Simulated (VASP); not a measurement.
# InAs (Imm2) in VASP: notebook

The runs below take InAs through single point, with r2SCAN.

Program: VASP 6.6.1. These are calculated values, not measurements. Logs are shortened: lines on timing, memory, paths and dates and some standing lists are left out, and cuts for length are marked.

**1. The cell of the first run**

Symmetry: Imm2, No. 44, orthorhombic system. Conventional cell: a = 4.268 Å, b = 4.268 Å, c = 6.036 Å, α = 90.00°, β = 90.00°, γ = 90.00°. Within 3.4 Å of In (site symmetry mm2) lie 4 As at 2.61 to 2.62 Å. As (site symmetry mm2) has 4 In at 2.61 to 2.62 Å within 3.4 Å.

**2. Single point, r2SCAN**

The input, POSCAR:

```
InAs
1.0
    0.0000000000      3.0180000000      3.0180000000
    3.0180000000      0.0000000000      3.0180000000
    3.0180000000      3.0180000000      0.0000000000
In As
1 1
Direct
    0.0000000000      0.0000000000      0.0000000000
    0.2483432737      0.2516567263      0.2483432737
```

The input, INCAR.step1:

```
SYSTEM = InAs
ALGO = Normal
EDIFF = 1E-4
ENCUT = 520
GGA = PE
ISMEAR = 0
LASPH = .True.
LCHARG = .False.
LREAL = .False.
LWAVE = .True.
NBANDS = 16
NELM = 100
PREC = Accurate
SIGMA = 0.01
```

The input, INCAR.step2:

```
SYSTEM = InAs
ALGO = Normal
EDIFF = 1E-6
ENCUT = 520
ISIF = 2
ISMEAR = 0
ISTART = 1
LASPH = .True.
LCHARG = .False.
LMIXTAU = .True.
LREAL = .False.
LWAVE = .False.
METAGGA = R2SCAN
NBANDS = 16
NELM = 100
PREC = Accurate
SIGMA = 0.01
```

The input, KPOINTS:

```
k-points
0
Gamma
  6 6 6
  0 0 0
```

Potentials or basis: VASP PAW PBE potentials, release 64 (In_d, As).

On the command line:

```console
$ cat potpaw_PBE.64/In_d/POTCAR potpaw_PBE.64/As/POTCAR > POTCAR
$ cp INCAR.step1 INCAR
$ mpirun -np 1 vasp_std > vasp.out
$ cp INCAR.step2 INCAR
$ mpirun -np 1 vasp_std > vasp.out
```

OUTCAR:

```text
SYSTEM = InAs
   EDIFF = 1E-6
   ENCUT = 520
   ISIF = 2
   ISMEAR = 0
   ISTART = 1
   LASPH = .True.
   LREAL = .False.
   METAGGA = R2SCAN
   NELM = 100
   PREC = Accurate

 ion  position               nearest neighbor table
   1  0.000  0.000  0.000-   2 2.61   2 2.61   2 2.62   2 2.62
   2  0.248  0.252  0.248-   1 2.61   1 2.61   1 2.62   1 2.62

  LATTYP: Found a face centered cubic cell.
 ALAT       =     6.0360000000

  Lattice vectors:

 A1 = (   0.0000000000,   3.0180000000,   3.0180000000)
 A2 = (   3.0180000000,   0.0000000000,   3.0180000000)
 A3 = (   3.0180000000,   3.0180000000,   0.0000000000)

Analysis of symmetry for initial positions (statically):
=====================================================================
 Subroutine PRICEL returns:
 Original cell was already a primitive cell.

 Routine SETGRP: Setting up the symmetry group for a
 face centered cubic supercell.

 Subroutine GETGRP returns: Found  4 space group operations
 (whereof  4 operations were pure point group operations)
 out of a pool of 48 trial point group operations.

The static configuration has the point symmetry C_2v.

Analysis of symmetry for dynamics (positions and initial velocities):
=====================================================================
 Subroutine PRICEL returns:
 Original cell was already a primitive cell.

 Routine SETGRP: Setting up the symmetry group for a
 face centered cubic supercell.

 Subroutine GETGRP returns: Found  4 space group operations
 (whereof  4 operations were pure point group operations)
 out of a pool of 48 trial point group operations.

The dynamic configuration has the point symmetry C_2v.

 Subroutine INISYM returns: Found  4 space group operations
 (whereof  4 operations are pure point group operations),
 and found     1 'primitive' translations

----------------------------------------------------------------------------------------

                                     Primitive cell

  volume of cell :      54.9778

  direct lattice vectors                    reciprocal lattice vectors
     0.000000000  3.018000000  3.018000000    -0.165672631  0.165672631  0.165672631
     3.018000000  0.000000000  3.018000000     0.165672631 -0.165672631  0.165672631
     3.018000000  3.018000000  0.000000000     0.165672631  0.165672631 -0.165672631

  length of vectors
     4.268096531  4.268096531  4.268096531     0.286953414  0.286953414  0.286953414

  position of ions in fractional coordinates (direct lattice)
     0.000000000  0.000000000  0.000000000
     0.248343274  0.251656726  0.248343274

  ion indices of the primitive-cell ions
   primitive index   ion index
                 1           1
                 2           2

----------------------------------------------------------------------------------------

 KPOINTS: k-points

Automatic generation of k-mesh.
 Grid dimensions read from file:
 generate k-points for:    6    6    6

 Generating k-lattice:

  Cartesian coordinates                     Fractional coordinates (reciprocal lattice)
    -0.027612105  0.027612105  0.027612105     0.166666667  0.000000000  0.000000000
     0.027612105 -0.027612105  0.027612105     0.000000000  0.166666667  0.000000000
     0.027612105  0.027612105 -0.027612105     0.000000000  0.000000000  0.166666667

  Length of vectors
     0.047825569  0.047825569  0.047825569

  Shift w.r.t. Gamma in fractional coordinates (k-lattice)
     0.000000000  0.000000000  0.000000000

 Subroutine IBZKPT returns following result:
 ===========================================

 Found     46 irreducible k-points:

 Following reciprocal coordinates:
            Coordinates               Weight
  0.000000  0.000000  0.000000      1.000000
  0.166667  0.000000  0.000000      4.000000
  0.000000  0.166667  0.000000      4.000000
  0.333333  0.000000  0.000000      4.000000
  0.000000  0.333333  0.000000      4.000000
  0.500000  0.000000  0.000000      2.000000
[... 16 lines left out ...]
  0.166667  0.000000 -0.166667      2.000000
 -0.166667 -0.333333 -0.166667      2.000000
 [... further k-points ...]
   k-points           NKPTS =     46   k-points in BZ     NKDIM =     46   number of bands    NBANDS=     16
   number of dos      NEDOS =    301   number of ions     NIONS =      2
   total plane-waves  NPLWV =  32768
   dimension x,y,z NGX =    32 NGY =   32 NGZ =   32
   dimension x,y,z NGXF=    64 NGYF=   64 NGZF=   64
   ions per type =               1   1
   NGX,Y,Z   is equivalent  to a cutoff of  12.46, 12.46, 12.46 a.u.
   NGXF,Y,Z  is equivalent  to a cutoff of  24.93, 24.93, 24.93 a.u.
 SYSTEM =  InAs
   PREC   = accura    normal or accurate (medium, high low for compatibility)
   ISTART =      1    job   : 0-new  1-cont  2-samecut
   ICHARG =      0    charge: 1-file 2-atom 10-const
   ISPIN  =      1    spin polarized calculation?
   LNONCOLLINEAR =      F non collinear calculations
   LSORBIT =      F    spin-orbit coupling
   LASPH  =      T    aspherical Exc in radial PAW
   ENCUT  =  520.0 eV  38.22 Ry    6.18 a.u.   7.94  7.94  7.94*2*pi/ulx,y,z
   NELM   =    100;   NELMIN=  2; NELMDL=  0     # of ELM steps
   EDIFF  = 0.1E-05   stopping-criterion for ELM
   LREAL  =      F    real-space projection
   EDIFFG = 0.1E-04   stopping-criterion for IOM
   NSW    =      0    number of steps for IOM
   IBRION =     -1    ionic relax: 0-MD 1-quasi-New 2-CG
   NFREE  =      0    steps in history (QN), initial steepest desc. (CG)
   ISIF   =      2    stress and relaxation
   ISYM   =      2    0-nonsym 1-usesym 2-fastsym
   POTIM  = 0.5000    time-step for ionic-motion
   TEBEG  =    0.0;   TEEND  =   0.0 temperature during run
   PSTRESS=    0.0 pullay stress
   NELECT =      18.0000    total number of electrons
   NUPDOWN=      -1.0000    fix difference up-down
   EMIN   =  10.00;   EMAX   =-10.00  energy-range for DOS
   EFERMI =   0.00;   METHOD = LEGACY
   ISMEAR =     0;   SIGMA  =   0.01  broadening in eV -4-tet -1-fermi 0-gaus
   EFERMI_NEDOS =   21; number of points for ismear=-14 and -15
   IALGO  =     38    algorithm
   IMIX   =      4    mixing-type and parameters
     AMIX     =   0.40;   BMIX     =  1.00
     AMIX_MAG =   1.60;   BMIX_MAG =  1.00
  volume/ion in A,a.u.               =      27.49       185.50
  Fermi-wavevector in a.u.,A,eV,Ry     =   1.128331  2.132236 17.321990  1.273130
  Thomas-Fermi vector in A             =   2.265020
   LORBIT       =      0    0 simple, 1 ext, 2 COOP (PROOUT), +10 PAW based schemes
   METAGGA = R2SCAN    functional components
   LHFCALC =     F    Hartree Fock is set to
   AEXX    =    0.0000 exact exchange contribution
   IVDW    =     0    specifies the selected vdW correction
   LEPSILON=     F    determine dielectric tensor
   LRPA    =     F    only Hartree local field effects (RPA)
 non-spin polarized calculation
 Gauss-broadening in eV      SIGMA  =   0.01
  energy-cutoff  :      520.00
  volume of cell :       54.98
 maximum number of plane-waves:      1492
   NGX = 15   NGY = 15   NGZ = 15

 number of electron      17.9999991 magnetization

 Free energy of the ion-electron system (eV)
  ---------------------------------------------------
  ext. energy  EPLUGINS =         0.00000000
  ---------------------------------------------------
  free energy    TOTEN  =       -38.03077944 eV

  energy without entropy =      -38.03077944  energy(sigma->0) =      -38.03077944

 E-fermi :   4.4023     XC(G=0):  -9.6799

 val. band max:        4.3559289708   @ k =   0.0000   0.0000   0.0000
 cond. band min:       4.6144655409   @ k =   0.0000   0.0000   0.0000
 fundamental gap:      0.2585365701
 Fermi energy:         4.4022729130

 k-point     1 :       0.0000    0.0000    0.0000
  band No.  band energies     occupation
      1     -10.5359      2.00000
      2     -10.5340      2.00000
      3     -10.5318      2.00000
      4     -10.3836      2.00000
      5     -10.3836      2.00000
      6      -8.0003      2.00000
[... 8 lines left out ...]
     15      14.5209      0.00000
     16      14.5210      0.00000

 k-point     2 :       0.1667    0.0000    0.0000
  band No.  band energies     occupation
      1     -10.5712      2.00000
      2     -10.5251      2.00000
      3     -10.5225      2.00000
      4     -10.3835      2.00000
      5     -10.3835      2.00000
      6      -7.6995      2.00000
[... 8 lines left out ...]
     15      13.4288      0.00000
     16      13.5053      0.00000

 k-point     3 :       0.0000    0.1667    0.0000
  band No.  band energies     occupation
      1     -10.5736      2.00000
      2     -10.5235      2.00000
      3     -10.5209      2.00000
      4     -10.3836      2.00000
      5     -10.3836      2.00000
      6      -7.6987      2.00000
[... 8 lines left out ...]
     15      13.4210      0.00000
     16      13.5081      0.00000

 k-point     4 :       0.3333    0.0000    0.0000
  band No.  band energies     occupation
      1     -10.6401      2.00000
      2     -10.5067      2.00000
      3     -10.5048      2.00000
      4     -10.3798      2.00000
      5     -10.3796      2.00000
      6      -6.9546      2.00000
[... 8 lines left out ...]
     15      13.9499      0.00000
     16      13.9668      0.00000

 k-point     5 :       0.0000    0.3333    0.0000
  band No.  band energies     occupation
      1     -10.6420      2.00000
      2     -10.5047      2.00000
      3     -10.5028      2.00000
      4     -10.3800      2.00000
      5     -10.3798      2.00000
      6      -6.9499      2.00000
[... 8 lines left out ...]
     15      13.9367      0.00000
     16      13.9537      0.00000

 k-point     6 :       0.5000    0.0000    0.0000
  band No.  band energies     occupation
      1     -10.6715      2.00000
      2     -10.4996      2.00000
      3     -10.4980      2.00000
      4     -10.3757      2.00000
      5     -10.3754      2.00000
      6      -6.4411      2.00000
[... 8 lines left out ...]
     15      15.7352      0.00000
     16      15.7624      0.00000

 k-point     7 :       0.0000    0.5000    0.0000
  band No.  band energies     occupation
      1     -10.6732      2.00000
      2     -10.4974      2.00000
      3     -10.4959      2.00000
      4     -10.3759      2.00000
      5     -10.3756      2.00000
      6      -6.4318      2.00000
[... 8 lines left out ...]
     15      15.7273      0.00000
     16      15.7546      0.00000

 k-point     8 :       0.1667    0.1667    0.0000
  band No.  band energies     occupation
      1     -10.5948      2.00000
      2     -10.5122      2.00000
      3     -10.5120      2.00000
      4     -10.3923      2.00000
      5     -10.3774      2.00000
      6      -7.6002      2.00000
[... 8 lines left out ...]
     15      14.4265      0.00000
     16      14.8330      0.00000

 k-point     9 :       0.1667    0.0000    0.1667
  band No.  band energies     occupation
      1     -10.5948      2.00000
      2     -10.5142      2.00000
      3     -10.5100      2.00000
      4     -10.3923      2.00000
      5     -10.3774      2.00000
      6      -7.6002      2.00000
[... 8 lines left out ...]
     15      14.4265      0.00000
     16      14.8331      0.00000
[... 172 lines left out ...]
 k-point    19 :       0.0000   -0.3333    0.1667
  band No.  band energies     occupation
      1     -10.6709      2.00000
      2     -10.4918      2.00000
      3     -10.4897      2.00000
      4     -10.3830      2.00000
      5     -10.3799      2.00000
      6      -6.5038      2.00000
[... 8 lines left out ...]
     15      14.3383      0.00000
     16      15.7307      0.00000

 k-point    20 :       0.1667    0.0000   -0.3333
  band No.  band energies     occupation
      1     -10.6696      2.00000
      2     -10.4925      2.00000
      3     -10.4923      2.00000
      4     -10.3828      2.00000
      5     -10.3797      2.00000
      6      -6.5104      2.00000
[... 8 lines left out ...]
     15      14.3451      0.00000
     16      15.7351      0.00000

 k-point    21 :      -0.3333    0.5000   -0.3333
  band No.  band energies     occupation
      1     -10.6714      2.00000
      2     -10.4920      2.00000
      3     -10.4885      2.00000
      4     -10.3829      2.00000
      5     -10.3801      2.00000
      6      -6.5015      2.00000
[... 8 lines left out ...]
     15      14.3375      0.00000
     16      15.7207      0.00000

 k-point    22 :      -0.1667    0.1667    0.0000
  band No.  band energies     occupation
      1     -10.6203      2.00000
      2     -10.5109      2.00000
      3     -10.5036      2.00000
      4     -10.3881      2.00000
      5     -10.3790      2.00000
      6      -7.2439      2.00000
[... 8 lines left out ...]
     15      14.0823      0.00000
     16      15.0816      0.00000

 k-point    23 :       0.1667    0.0000   -0.1667
  band No.  band energies     occupation
      1     -10.6187      2.00000
      2     -10.5127      2.00000
      3     -10.5044      2.00000
      4     -10.3880      2.00000
      5     -10.3789      2.00000
      6      -7.2458      2.00000
[... 8 lines left out ...]
     15      14.0938      0.00000
     16      15.0846      0.00000

 k-point    24 :      -0.1667   -0.3333   -0.1667
  band No.  band energies     occupation
      1     -10.6218      2.00000
      2     -10.5086      2.00000
      3     -10.5034      2.00000
      4     -10.3882      2.00000
      5     -10.3792      2.00000
      6      -7.2420      2.00000
[... 8 lines left out ...]
     15      14.0706      0.00000
     16      15.0787      0.00000

 [... further k-points ...]

------------------------ aborting loop because EDIFF is reached ----------------------------------------

  FORCE on cell =-STRESS in cart. coord.  units (eV):
  Direction    XX          YY          ZZ          XY          YZ          ZX
  --------------------------------------------------------------------------------------
  -------------------------------------------------------------------------------------
  Total        0.7693179      0.7681735      0.7693179     -0.0000000      0.0000000      0.0861238
  in kB       22.4196446     22.3862936     22.4196446     -0.0000000      0.0000000      2.5098396
  external PRESSURE =      22.4085276 kB  Pullay stress =       0.0000000 kB

 VOLUME and BASIS-vectors are now :
 -----------------------------------------------------------------------------
  energy-cutoff  :      520.00
  volume of cell :       54.98
      direct lattice vectors                 reciprocal lattice vectors
     0.000000000  3.018000000  3.018000000    -0.165672631  0.165672631  0.165672631
     3.018000000  0.000000000  3.018000000     0.165672631 -0.165672631  0.165672631
     3.018000000  3.018000000  0.000000000     0.165672631  0.165672631 -0.165672631

 POSITION                                       TOTAL-FORCE (eV/Angst)
 -----------------------------------------------------------------------------------
      0.00000      0.00000      0.00000         0.000000     -0.081263      0.000000
      1.50900      1.49900      1.50900         0.000000      0.081263      0.000000
 -----------------------------------------------------------------------------------
    total drift:                               -0.000005      0.000024     -0.000005

  FREE ENERGIE OF THE ION-ELECTRON SYSTEM (eV)
  ---------------------------------------------------
  free  energy   TOTEN  =       -38.0307794374 eV

  energy  without entropy=      -38.0307794374  energy(sigma->0) =      -38.03077944
```

It took 49 s on 1 thread of Intel Xeon 6975P-C (Granite Rapids), shared host; peak memory 0.2 GiB.

Results:

```yaml
Free_energy: -38.0308 eV
Pressure: 2.2 GPa
Largest_force: 0.081 eV/Å
Band_gap_on_the_k_mesh: 0.26 eV
```

Forces on the atoms (eV/Å):
```
In   0.000 -0.081  0.000
As   0.000  0.081  0.000
```

Caveat: the PAW data sets were made with another functional, which shifts forces and pressure a little; spin-orbit coupling is left out, which moves the levels of the heavy elements.

(Continued in part 2 of 2.)
